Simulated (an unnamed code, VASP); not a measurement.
# S in VASP and in the unnamed code

Contents of INCAR:

```
SYSTEM = S
PREC = Accurate
ENCUT = 600
EDIFF = 1E-6
ISMEAR = 0
SIGMA = 0.1
LREAL = .FALSE.
LASPH = .TRUE.
NELM = 80
ALGO = Normal
ISIF = 3
LWAVE = .FALSE.
LCHARG = .FALSE.
GGA = PE
IBRION = 2
NSW = 100
EDIFFG = -0.01
```

File KPOINTS:

```
regular mesh
0
G
  26 26 26
  0 0 0
```

The input POSCAR:

```
S
1.0
    0.0000000000      2.4783623472      4.4964024120
    1.1380390591      0.0000000000      4.4964024120
    1.1380390591      2.4783623472      0.0000000000
S
1
Direct
    0.5000000000      0.5000000000      0.5000000000
```

Input for the unnamed code:

```yaml
crystal:
  lattice:
    - [0.0, 2.4783623472, 4.496402412]
    - [1.1380390591, 0.0, 4.496402412]
    - [1.1380390591, 2.4783623472, 0.0]
  atoms:
    - { symbol: S, position: [0.5, 0.5, 0.5] }
basis:
  ecutwfc: 420
kpoints:
  mp_grid: { grid: [26, 26, 26] }
hamiltonian:
  xc: pbe
scf:
  occupations: { method: gaussian, width: 0.1 }
output:
  forces: true
  stress: true
  eigenvalues: true
relax:
  adjacent_minimum: "off"
  f_tol: 0.01
  max_steps: 80
  cell: { stress_tol: 0.05 }
```

Alike in both runs: task relaxation of cell and atoms; functional PBE; k mesh 26 × 26 × 26; occupations gaussian, width 0.1 eV; no spin polarisation.

```csv
,VASP,unnamed code
version,VASP 6.6.1,unnamed code
potentials or method,"VASP PAW PBE potentials, release 64 (S), cutoff 600 eV","scalar-relativistic, plane waves, PAW"
valence electrons in the cell,6,6
```

```tsv
	VASP	unnamed code	unnamed code less VASP
gap on the k mesh at the Fermi level, each at its own relaxed structure (eV)	none	none	-
relaxed volume (Å³/atom)	33.59	36.04	+2.451
relaxed cell length with the largest relative difference (Å)	4.030	4.263	+0.2322
```

A gap of «none» marks a metal or a gap that the smearing closes. One of these differences is far larger than is usual between the two programs; its cause wasn't traced.

Noted on VASP's run: the volume moved by over 15 %.

Time and hardware:

|  | VASP | unnamed code |
| --- | --- | --- |
| wall time | not given | 17 min |
| run on | 1 core | 1 thread |
| processor | Intel Xeon 6975P-C (Granite Rapids) | Arm Neoverse V2 |
| launch command | `mpirun -np 1 vasp_std > vasp.out` | `dft run input.yaml --threads 1 --pin off --max-ram 2560MiB --backend cpu --events-out ev --progress --plain --runs-dir out` |

Each time is that of a single run on a shared host, so it is rough. The unnamed code's time covers its whole relaxation, of 28 steps. The unnamed code was a development build. These times show the scale of the cost.
